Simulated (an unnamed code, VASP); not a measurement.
# One calculation of Sc2Al, two programs

The input INCAR:

```
SYSTEM = Sc2Al
ALGO = Fast
EDIFF = 1E-7
ENCUT = 520
GGA = PE
ISIF = 2
ISMEAR = 0
LASPH = .True.
LCHARG = .False.
LREAL = .False.
LWAVE = .False.
NBANDS = 34
NELM = 80
PREC = Accurate
SIGMA = 0.1
```

Contents of KPOINTS:

```
k-points
0
Gamma
  6 6 4
  0 0 0
```

File POSCAR:

```
Sc2Al
1.0
    4.5399620100      0.0000000000      0.0000000000
   -2.2699810000      3.9317224300      0.0000000000
    0.0000000000      0.0000000000      6.7781161900
Sc Al
4 2
Direct
    0.0000000000      0.0000000000      0.7001687200
    0.0000000000      0.0000000000      0.2998312800
    0.6666666700      0.3333333300      0.7113184500
    0.6666666700      0.3333333300      0.2886815500
    0.0000000000      0.0000000000      0.0000000000
    0.3333333300      0.6666666700      0.5000000000
```

Input for the unnamed code:

```yaml
crystal:
  lattice:
    - [4.53996201, 0.0, 0.0]
    - [-2.269981, 3.93172243, 0.0]
    - [0.0, 0.0, 6.77811619]
  atoms:
    - { symbol: Sc, position: [0.0, 0.0, 0.70016872] }
    - { symbol: Sc, position: [0.0, 0.0, 0.29983128] }
    - { symbol: Sc, position: [0.66666667, 0.33333333, 0.71131845] }
    - { symbol: Sc, position: [0.66666667, 0.33333333, 0.28868155] }
    - { symbol: Al, position: [0.0, 0.0, 0.0] }
    - { symbol: Al, position: [0.33333333, 0.66666667, 0.5] }
basis:
  ecutwfc: 420
kpoints:
  mp_grid: { grid: [6, 6, 4] }
hamiltonian:
  xc: pbe
scf:
  occupations: { method: gaussian, width: 0.1 }
  lower_state_search: "off"
output:
  forces: true
  stress: true
  eigenvalues: true
```

Alike in both runs: task single point; functional PBE; k mesh 6 × 6 × 4; occupations gaussian, width 0.1 eV; no spin polarisation.

```csv
,VASP,unnamed code
version,VASP 6.6.1,unnamed code
potentials or method,"VASP PAW PBE potentials, release 64 (Sc_sv, Al), cutoff 520 eV","scalar-relativistic, plane waves, PAW"
valence electrons in the cell,50,50
```

VASP gave:

| Property | Result |
| --- | --- |
| gap on the k mesh at the Fermi level (eV) | none |
| pressure (GPa) | 21.6 |
| traceless stress, the component that is largest in VASP (GPa) | 21.09 |
| rms of the force components (eV/Å) | 2.750 |

Which values does the unnamed code return?

gap on the k mesh at the Fermi level (eV): none; pressure (GPa): 21.4; traceless stress, the component that is largest in VASP (GPa): 20.98; rms of the force components (eV/Å): 2.734.

Atom by atom the forces differ by 0.016 eV/Å (rms over components). A gap of «none» marks a metal or a gap that the smearing closes.

How long it took:

|  | unnamed code | VASP |
| --- | --- | --- |
| wall time | 4.8 s | not given |
| run on | 1 thread | 1 core |
| processor | Intel Xeon Platinum 8488C (Sapphire Rapids) | Intel Xeon 8259CL |
| launch command | `dft run input.yaml --threads 1 --pin off --max-ram 2560MiB --backend cpu --events-out ev --progress --plain --runs-dir out` | `mpirun -np 1 vasp_std > vasp.out` |

Each run was timed once on a host shared with other jobs, which can slow it. A time includes anything else that the run computed. The unnamed code was a development build. These times show the scale of the cost.
